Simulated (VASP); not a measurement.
A run of VASP 6.6.1:

Contents of INCAR:

```
PREC     = Accurate       # precision mode
ENCUT    = 600            # plane-wave cutoff, eV
EDIFF    = 1E-6           # SCF threshold, eV
ISMEAR   = 0              # smearing method
SIGMA    = 0.2            # smearing width, eV
LREAL    = False          # projectors in reciprocal space
LASPH    = True           # aspherical terms in the spheres
NELM     = 60             # most SCF steps
ALGO     = Normal         # electronic algorithm
ISIF     = 3              # what is computed and relaxed
LWAVE    = False          # write WAVECAR
LCHARG   = False          # write CHGCAR
GGA      = PE             # functional
IBRION   = 2              # ionic algorithm
NSW      = 80             # ionic steps
EDIFFG   = -0.025         # ionic threshold
```

File KPOINTS:

```
regular mesh
0
Gamma
  8 6 4
```

POSCAR

```
HfB2
1.0
   -1.5927537955      2.7323529427     -0.0107149125
    0.0337771293      0.0057950884      3.4526566558
    4.7903589810      2.7393374804      0.0502662034
Hf B
2 4
Direct
    0.3846644452      0.0217420701      0.4746123103
    0.0883464909     -0.0011609782      0.0016270340
    0.4652075220      0.5050253880      0.1962247083
    0.0552889252      0.4479075738      0.6325996244
    0.0126418438      0.5141786492      0.3705312362
    0.4938507729      0.5123072971      0.8244050868
```

Potentials or basis: VASP PAW PBE potentials, release 64 (Hf_pv, B).

Command:

```console
$ cat potpaw_PBE.64/Hf_pv/POTCAR potpaw_PBE.64/B/POTCAR > POTCAR
$ mpirun -np 1 vasp_std > vasp.out
```

Hardware: 1 thread of Intel(R) Xeon(R) Platinum 8488C (Sapphire Rapids), with other jobs on the host.

Task: Estimate the wall time of this run.

Result: It took 19 min on 1 thread of Intel(R) Xeon(R) Platinum 8488C (Sapphire Rapids), with other jobs on the host, peak memory 0.29 GiB. Counts: scf iterations 116, k points 100, ion steps 15.
